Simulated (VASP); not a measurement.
# LiCl: single point with PBE

System: LiCl, a wire with vacuum.

```
Li Cl
1.0
    16.90000    0.00000    0.00000
     0.00000   16.10000    0.00000
     0.00000    0.00000    4.51548
Li Cl
10 10
Direct
  0.38604 0.23884 0.93753
  0.22718 0.52726 0.93747
  0.61396 0.23884 0.93753
  0.50000 0.50024 0.93772
  0.34123 0.73422 0.93747
  0.77282 0.52726 0.93747
  0.65877 0.73422 0.93747
  0.50000 0.28873 0.43736
  0.32543 0.60563 0.43752
  0.67457 0.60563 0.43752
  0.37525 0.21418 0.43750
  0.20172 0.52923 0.43746
  0.62475 0.21418 0.43750
  0.50000 0.49995 0.43771
  0.32652 0.75623 0.43746
  0.79828 0.52923 0.43746
  0.67348 0.75623 0.43746
  0.50000 0.32690 0.93737
  0.35701 0.58650 0.93751
  0.64299 0.58650 0.93751
```

```json
{
 "Program": "VASP 6.6.1",
 "Task": "single point",
 "Functional": "PBE",
 "Potentials or basis": "VASP PAW PBE potentials, release 64 (Li_sv, Cl)",
 "Cutoff": "520 eV",
 "k mesh": "1 × 1 × 5",
 "Occupations": "gaussian, width 0.05 eV",
 "Spin": "collinear spin",
 "Starting moments": "[0.3, 0.3, 0.3, 0.3, 0.3, 0.3, 0.3, 0.3, 0.3, 0.3, 0.3, 0.3, 0.3, 0.3, 0.3, 0.3, 0.3, 0.3, 0.3, 0.3] μB"
}
```

The largest force is 0.004 eV/Å, the band gap on the k mesh is 4.95 eV and the net moment is 0.00 μB per cell. The valence electrons inside the program's atomic spheres are Li 2.05, 2.06 (each value once); Cl 5.17, 5.18, 5.19 (each value once).

Forces on the atoms (eV/Å):
```
Li   0.003  0.002 -0.001
Li   0.003 -0.001 -0.001
Li  -0.003  0.002 -0.001
Li   0.000  0.001  0.002
Li   0.000  0.000  0.000
Li  -0.003 -0.001 -0.001
Li   0.000  0.000  0.000
Li   0.000  0.002  0.001
Li  -0.001  0.001  0.000
Li   0.001  0.001  0.000
Cl   0.000 -0.002  0.000
Cl  -0.001  0.000  0.001
Cl   0.000 -0.002  0.000
Cl   0.000 -0.001  0.000
Cl  -0.002  0.001  0.000
Cl   0.001  0.000  0.001
Cl   0.002  0.001  0.000
Cl   0.000 -0.001  0.001
Cl   0.000  0.000  0.000
Cl   0.000  0.000  0.000
```

Levels at points of the mesh, in eV from the valence-band top:
Spin up:
```csv
k point,band 47,band 48,band 49,band 50,band 51,band 52,band 53,band 54
"(0.00, 0.00, 0.00)",-0.70,-0.68,0.00,0.00,4.95,5.45,5.50,5.72
```
Spin down:
```csv
k point,band 46,band 47,band 48,band 49,band 50,band 51,band 52,band 53,band 54,band 55
"(0.00, 0.00, 0.00)",-0.71,-0.70,-0.68,0.00,0.00,4.95,5.45,5.50,5.72,6.03
```

It took 47 min on 1 thread of Oxide Virtual Turin-like Processor (shared host), peak memory 1.6 GiB.
